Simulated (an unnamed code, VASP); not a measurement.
## One calculation of ScAgGe3, two programs

Contents of POSCAR:

```
ScAgGe3
1.0
    4.4358850188      0.0000000000      0.0000000000
    0.0000000000      4.4358850188      0.0000000000
    0.0000000000      0.0000000000      4.4358850188
Sc Ag Ge
1 1 3
Direct
    0.0000000000      0.0000000000      0.0000000000
    0.5000000000      0.5000000000      0.5000000000
    0.0000000000      0.5000000000      0.5000000000
    0.5000000000      0.0000000000      0.5000000000
    0.5000000000      0.5000000000      0.0000000000
```

The input INCAR.step1:

```
SYSTEM = ScAgGe3
  ALGO = Normal
  EDIFF = 1E-4
  ENCUT = 600
  GGA = PE
  ISMEAR = 0
  LASPH = .TRUE.
  LCHARG = .FALSE.
  LREAL = .FALSE.
  LWAVE = .TRUE.
  NELM = 80
  PREC = Accurate
  SIGMA = 0.1
```

INCAR.step2

```
SYSTEM = ScAgGe3
  ALGO = Normal
  EDIFF = 1E-6
  EDIFFG = -0.04
  ENCUT = 600
  IBRION = 2
  ISIF = 3
  ISMEAR = 0
  ISTART = 1
  LASPH = .TRUE.
  LCHARG = .FALSE.
  LMIXTAU = .TRUE.
  LREAL = .FALSE.
  LWAVE = .FALSE.
  METAGGA = R2SCAN
  NELM = 80
  NSW = 90
  PREC = Accurate
  SIGMA = 0.1
```

Contents of KPOINTS:

```
k-points
0
G
  4 4 4
  0 0 0
```

Input for the unnamed code:

```yaml
crystal:
  lattice:
    - [4.4358850188, 0.0, 0.0]
    - [0.0, 4.4358850188, 0.0]
    - [0.0, 0.0, 4.4358850188]
  atoms:
    - { symbol: Sc, position: [0.0, 0.0, 0.0] }
    - { symbol: Ag, position: [0.5, 0.5, 0.5] }
    - { symbol: Ge, position: [0.0, 0.5, 0.5] }
    - { symbol: Ge, position: [0.5, 0.0, 0.5] }
    - { symbol: Ge, position: [0.5, 0.5, 0.0] }
basis:
  ecutwfc: 500
kpoints:
  mp_grid: { grid: [4, 4, 4] }
hamiltonian:
  xc: r2scan
scf:
  occupations: { method: gaussian, width: 0.1 }
  lower_state_search: "off"
output:
  forces: true
  stress: true
  eigenvalues: true
relax:
  adjacent_minimum: "off"
  f_tol: 0.04
  max_steps: 70
  cell: { stress_tol: 0.4 }
```

Alike in both runs: task relaxation of cell and atoms; functional r2SCAN; k mesh 4 × 4 × 4; occupations gaussian, width 0.1 eV; no spin polarisation.

```csv
,VASP,unnamed code
version,VASP 6.6.1,unnamed code
potentials or method,"VASP PAW PBE potentials, release 64 (Sc_sv, Ag, Ge_d), cutoff 600 eV","scalar-relativistic, plane waves, PAW"
valence electrons in the cell,64,72
```

VASP gave:

```
gap on the k mesh at the Fermi level, each at its own relaxed structure (eV) : none
relaxed volume (Å³/atom)                                                     : 23.71
relaxed cell length with the largest relative difference (Å)                 : 4.912
```

Question: What did the unnamed code give for the same quantities?

Answer: gap on the k mesh at the Fermi level, each at its own relaxed structure (eV): none; relaxed volume (Å³/atom): 23.78; relaxed cell length with the largest relative difference (Å): 4.917.

VASP's potentials were made for PBE, not for r2SCAN. A gap of «none» marks a metal or a gap that the smearing closes. VASP's potentials hold 64 valence electrons a cell and the unnamed code's 72, so a difference there can come from the potentials and not from the codes.

Noted on VASP's run: the volume moved by over 15 %.

Run times:

|  | unnamed code | VASP |
| --- | --- | --- |
| wall time | 41 s | not given |
| run on | 1 thread | 1 core |
| processor | Arm Neoverse V2 | Intel Xeon 6975P-C (Granite Rapids) |
| launch command | `dft run input.yaml --threads 1 --pin off --max-ram 2560MiB --backend cpu --events-out ev --progress --plain --runs-dir out` | `mpirun -np 1 vasp_std > vasp.out` |

Each time is that of a single run on a shared host, so it is rough. The unnamed code's time covers its whole relaxation, of 6 steps. The unnamed code was a development build.
